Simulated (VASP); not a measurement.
V: single point with PBE

The system is V, a sheet with vacuum.

```
CELL_PARAMETERS angstrom
2.29552 0.00000 0.00000
0.00000 2.29552 0.00000
0.00000 0.00000 23.80000
ATOMIC_POSITIONS crystal
V 0.50000 0.50000 0.29412
```

```json
{"Program": "VASP 6.6.1", "Task": "single point", "Functional": "PBE", "Potentials or basis": "VASP PAW PBE potentials, release 64 (V_sv)", "Cutoff": "400 eV", "k mesh": "11 × 11 × 1", "Occupations": "fermi-dirac, width 0.05 eV", "Spin": "collinear spin, ferromagnetic start", "Starting moments": "[2.0] μB", "Dipole correction": "yes", "Further INCAR settings": "ALGO = Normal; EDIFF = 1e-06; NBANDS = 16; NELMDL = -8"}
```

```json
{
 "Net moment": "0.00 μB per cell",
 "Valence electrons inside the program's atomic spheres": "V 11.77"
}
```

Levels at points of the mesh, in eV from the Fermi level:
Spin up:
```
           k point  band 4  band 5  band 6  band 7  band 8  band 9
(0.00, 0.00, 0.00)  -36.88   -4.43   -2.45   -1.03    0.28    2.90
```
Spin down:
| k point | band 4 | band 5 | band 6 | band 7 | band 8 | band 9 |
| --- | --- | --- | --- | --- | --- | --- |
| (0.00, 0.00, 0.00) | -36.88 | -4.43 | -2.45 | -1.03 | 0.28 | 2.90 |

Wall time 9.6 min on 1 thread of Intel Xeon 8481C (shared host), peak memory 0.24 GiB.

Caveat: the moments typed at the start vanished in this run.
